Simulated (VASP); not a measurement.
Set up this calculation in VASP 6.6.1, as the native input.

```yaml
Task: single point
Functional: PBE
Potentials_or_basis: VASP PAW PBE potentials, release 64 (Zr_sv, Si, Cd)
Cutoff: 500 eV
k_mesh: 5 × 5 × 4, shifted
Occupations: fermi-dirac, width 0.1 eV
Spin: no spin polarisation
Dipole_correction: no
Further_INCAR_settings: ALGO = Normal; EDIFF = 1e-06; NBANDS = 30
```

The structure of ZrCd2Si2 lies in POSCAR:

```
ZrCd2Si2
1.0
   -0.0552456000      4.2073740200      0.0283469900
    4.1183648300     -0.0552456000      0.0563531800
    1.9580319500      2.0390786200     -5.4301333900
Zr Si Cd
1 2 2
Direct
    0.0252980000      0.0234540000      0.0053000000
    0.3957060000      0.4104770000      0.2288170000
    0.6246500000      0.5458450000      0.7789970000
    0.7536980000      0.2409600000      0.4755160000
    0.1454570000      0.8273260000      0.4753040000
```

The input as run:

INCAR

```
SYSTEM = ZrCd2Si2
ALGO = Normal
EDIFF = 1E-6
ENCUT = 500
GGA = PE
GGA_COMPAT = .FALSE.
ISIF = 2
ISMEAR = -1
LASPH = .TRUE.
LCHARG = .FALSE.
LREAL = .FALSE.
LWAVE = .FALSE.
NBANDS = 30
NELM = 120
PREC = Accurate
SIGMA = 0.1
```

KPOINTS

```
Automatic mesh
0
Gamma
  5 5 4
  0 0.5 0.5
```

Potentials or basis: VASP PAW PBE potentials, release 64 (Zr_sv, Si, Cd).

Command:

```bash
$ cat potpaw_PBE.64/Zr_sv/POTCAR potpaw_PBE.64/Si/POTCAR potpaw_PBE.64/Cd/POTCAR > POTCAR
$ mpirun -np 1 vasp_std > vasp.out
```

It gave:

```json
{
 "Pressure": "12.9 GPa",
 "Largest force": "4.761 eV/Å",
 "Band gap on the k mesh": "zero (bands 22 and 23 overlap by 0.64 eV)"
}
```

Caveat: the cell stands under pressure; forces of over 1 eV/Å act on the atoms, so gaps and moduli don't describe the material at rest.

Run time: 2.2 min on 1 thread of Intel(R) Xeon(R) Processor (Emerald Rapids) (shared host), peak memory 0.28 GiB.
